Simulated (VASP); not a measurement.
# Cu (Cmcm) in VASP: further runs, part 2 of 2

VASP 6.6.1. The steps go on from the part before.

### Step 6. Single point, PBEsol

This run uses another cell than the first one, of 11.72 Å³/atom.

Input file INCAR:

```
SYSTEM = Cu
PREC     = Accurate       ! precision mode
ENCUT    = 520            ! plane-wave cutoff, eV
EDIFF    = 1E-7           ! SCF threshold, eV
ISMEAR   = -1             ! smearing method
SIGMA    = 0.05           ! smearing width, eV
LREAL    = .FALSE.        ! projectors in reciprocal space
LASPH    = .TRUE.         ! aspherical terms in the spheres
NELM     = 80             ! most SCF steps
ALGO     = Normal         ! electronic algorithm
ISIF     = 2              ! what is computed and relaxed
LWAVE    = .FALSE.        ! write WAVECAR
LCHARG   = .TRUE.         ! write CHGCAR
GGA      = PS             ! functional
LELF     = .TRUE.         ! ELF
LVHAR    = .TRUE.       
NBANDS   = 18             ! bands
```

Input file KPOINTS:

```
Automatic mesh
0
G
  11 11 11
  0 0 0
```

Input file POSCAR:

```
Cu
1.0
    1.2098763417     -3.9316910451      0.0000000000
    1.2098763417      3.9316910451      0.0000000000
    0.0000000000      0.0000000000      2.4641590904
Cu
2
Direct
    0.8662511175      0.1337488825      0.7500000000
    0.1337488825      0.8662511175      0.2500000000
```

Potentials or basis: VASP PAW PBE potentials, release 64 (Cu).

The run is started by

```
cat potpaw_PBE.64/Cu/POTCAR > POTCAR
mpirun -np 1 vasp_std > vasp.out
```

OUTCAR:

```text
SYSTEM = Cu
   PREC = Accurate
   ENCUT = 520
   EDIFF = 1E-7
   ISMEAR = -1
   LREAL = .FALSE.
   LASPH = .TRUE.
   NELM = 80
   ISIF = 2
   GGA = PS

 ion  position               nearest neighbor table
   1  0.866  0.134  0.750-   2 2.44   2 2.44   2 2.51   2 2.51   2 2.51   2 2.51
   2  0.134  0.866  0.250-   1 2.44   1 2.44   1 2.51   1 2.51   1 2.51   1 2.51

  LATTYP: Found a base centered orthorhombic cell.
 ALAT       =     2.4197526834
 B/A-ratio  =     3.2496635479
 C/A-ratio  =     1.0183516304

  Lattice vectors:

 A1 = (   1.2098763417,  -3.9316910451,   0.0000000000)
 A2 = (   1.2098763417,   3.9316910451,   0.0000000000)
 A3 = (   0.0000000000,   0.0000000000,   2.4641590904)

Analysis of symmetry for initial positions (statically):
=====================================================================
 Subroutine PRICEL returns:
 Original cell was already a primitive cell.

 Routine SETGRP: Setting up the symmetry group for a
 base centered orthorhombic supercell.

 Subroutine GETGRP returns: Found  8 space group operations
 (whereof  4 operations were pure point group operations)
 out of a pool of  8 trial point group operations.
[... 158 lines left out ...]
  ext. energy  EPLUGINS =         0.00000000
  ---------------------------------------------------
  free energy    TOTEN  =        -8.30343396 eV

  energy without entropy =       -8.29947840  energy(sigma->0) =       -8.30145618

 E-fermi :   7.5035     XC(G=0): -12.9174

 val. band max:        7.4844313772   @ k =  -0.3636   0.3636   0.3636
 cond. band min:       7.5417524701   @ k =   0.4545   0.0909   0.1818
 fundamental gap:      0.0573210928
 Fermi energy:         7.5034729834

 k-point     1 :       0.0000    0.0000    0.0000
  band No.  band energies     occupation
      1      -1.9577      2.00000
      2       2.3977      2.00000
      3       3.1820      2.00000
      4       3.6790      2.00000
      5       4.3794      2.00000
      6       4.7035      2.00000
[... 481 lines left out ...]
      5       4.4933      2.00000
      6       4.5733      2.00000
[... 10 lines left out ...]
     17      29.0337      0.00000
     18      29.1338      0.00000

 [... further k-points ...]
[... 5 lines left out ...]
  --------------------------------------------------------------------------------------
  -------------------------------------------------------------------------------------
  Total        0.3784041      0.4042563      0.4035860      0.0000000      0.0000000      0.0000000
  in kB       25.8611211     27.6279278     27.5821146      0.0000000      0.0000000      0.0000000
  external PRESSURE =      27.0237211 kB  Pullay stress =       0.0000000 kB

 VOLUME and BASIS-vectors are now :
 -----------------------------------------------------------------------------
  energy-cutoff  :      520.00
  volume of cell :       23.44
      direct lattice vectors                 reciprocal lattice vectors
     1.209876342 -3.931691045  0.000000000     0.413265375 -0.127171742  0.000000000
     1.209876342  3.931691045  0.000000000     0.413265375  0.127171742  0.000000000
     0.000000000  0.000000000  2.464159090     0.000000000  0.000000000  0.405817954

 POSITION                                       TOTAL-FORCE (eV/Angst)
 -----------------------------------------------------------------------------------
      1.20988     -2.87997      1.84812         0.000000     -0.004960     -0.000000
      1.20988      2.87997      0.61604         0.000000      0.004960      0.000000
 -----------------------------------------------------------------------------------
    total drift:                               -0.000000     -0.000000      0.000000

  FREE ENERGIE OF THE ION-ELECTRON SYSTEM (eV)
  ---------------------------------------------------
  free  energy   TOTEN  =        -8.3034339596 eV

  energy  without entropy=       -8.2994783954  energy(sigma->0) =       -8.30145618
```

OSZICAR:

```text
N       E                     dE             d eps       ncg     rms          rms(c)
DAV:   1     0.120228231579E+03    0.12023E+03   -0.10527E+04  8376   0.219E+03
DAV:   2    -0.421997689710E+01   -0.12445E+03   -0.11799E+03  7796   0.287E+02
DAV:   3    -0.103286063479E+02   -0.61086E+01   -0.58747E+01  8728   0.861E+01
DAV:   4    -0.103937106291E+02   -0.65104E-01   -0.65060E-01  9248   0.960E+00
DAV:   5    -0.103945706578E+02   -0.86003E-03   -0.86000E-03  9538   0.955E-01    0.117E+01
DAV:   6    -0.914382584384E+01    0.12507E+01   -0.13273E+01  8364   0.104E+02    0.586E+00
DAV:   7    -0.832946974199E+01    0.81436E+00   -0.26081E+00  8486   0.426E+01    0.717E-01
DAV:   8    -0.830912242505E+01    0.20347E-01   -0.31143E-02 11246   0.259E+00    0.559E-01
DAV:   9    -0.830373915537E+01    0.53833E-02   -0.57467E-03  9624   0.210E+00    0.113E-01
DAV:  10    -0.830343097519E+01    0.30818E-03   -0.42486E-04 12970   0.365E-01    0.675E-03
DAV:  11    -0.830343386006E+01   -0.28849E-05   -0.10575E-05 11508   0.361E-02    0.476E-03
DAV:  12    -0.830343395964E+01   -0.99581E-07   -0.79184E-07 10200   0.184E-02
   1 F= -.83034340E+01 E0= -.83014562E+01  d E =-.395556E-02
```

stdout:

```text
POSCAR found type information on POSCAR Cu
 POSCAR found :  1 types and       2 ions
 scaLAPACK will be used
 -----------------------------------------------------------------------------
|                                                                             |
|                                                                             |
|     You enforced a specific xc type in the INCAR file but a different       |
|     I HOPE YOU KNOW WHAT YOU ARE DOING!                                     |
|                                                                             |
 -----------------------------------------------------------------------------

 LDA part: xc-table for (Slater+PW92), standard interpolation
 POSCAR, INCAR and KPOINTS ok, starting setup
 FFT: planning ... GRIDC
 FFT: planning ... GRID_SOFT
 FFT: planning ... GRID
 WAVECAR not read
 entering main loop
```

It took 2.1 min on 1 thread of Intel Xeon 8259CL, shared host; peak memory 0.21 GiB.

Results:

```yaml
Free_energy: -8.3034 eV
Pressure: 2.7 GPa
Largest_force: 0.005 eV/Å
Band_gap_on_the_k_mesh: zero (bands 11 and 12 overlap by 5.45 eV)
```

Forces on the atoms (eV/Å):
```
Cu   0.000 -0.005  0.000
Cu   0.000  0.005  0.000
```

Caveat: the PAW data sets were made with another functional, which shifts forces and pressure a little.

### Step 7. Summary

| cell | gap on the mesh (eV) | pressure (GPa) | largest force (eV/Å) |
| --- | --- | --- | --- |
| a = 3.957, b = 3.957, c = 2.363 Å, angles 90.0, 90.0, 146.1°, 2 atoms, atomic positions A | none | 30.7 | 0.01 |
| a = 4.003, b = 4.003, c = 2.393 Å, angles 90.0, 90.0, 146.0°, 2 atoms, atomic positions B | none | 20.7 | 0.01 |
| a = 4.058, b = 4.058, c = 2.429 Å, angles 90.0, 90.0, 145.9°, 2 atoms, atomic positions C | none | 10.6 | 0.01 |
| a = 4.091, b = 4.091, c = 2.450 Å, angles 90.0, 90.0, 145.8°, 2 atoms, atomic positions D | none | 5.6 | - |
| a = 4.114, b = 4.114, c = 2.464 Å, angles 90.0, 90.0, 145.8°, 2 atoms, atomic positions E | none | 2.7 | - |

Alike in all rows: task single point; level PBEsol; potentials or basis VASP PAW PBE potentials, release 64 (Cu); no spin polarisation; k mesh 11 × 11 × 11; cutoff (eV) 520; smearing fermi-dirac 0.05 eV.

Caveats: the PAW data sets were made with another functional, which shifts forces and pressure a little; the cell stands under pressure (at least some runs).

Absolute energies hang on the potentials; compare differences alone.

The gap in the log of VASP goes by the Fermi energy; the results here count the filled bands.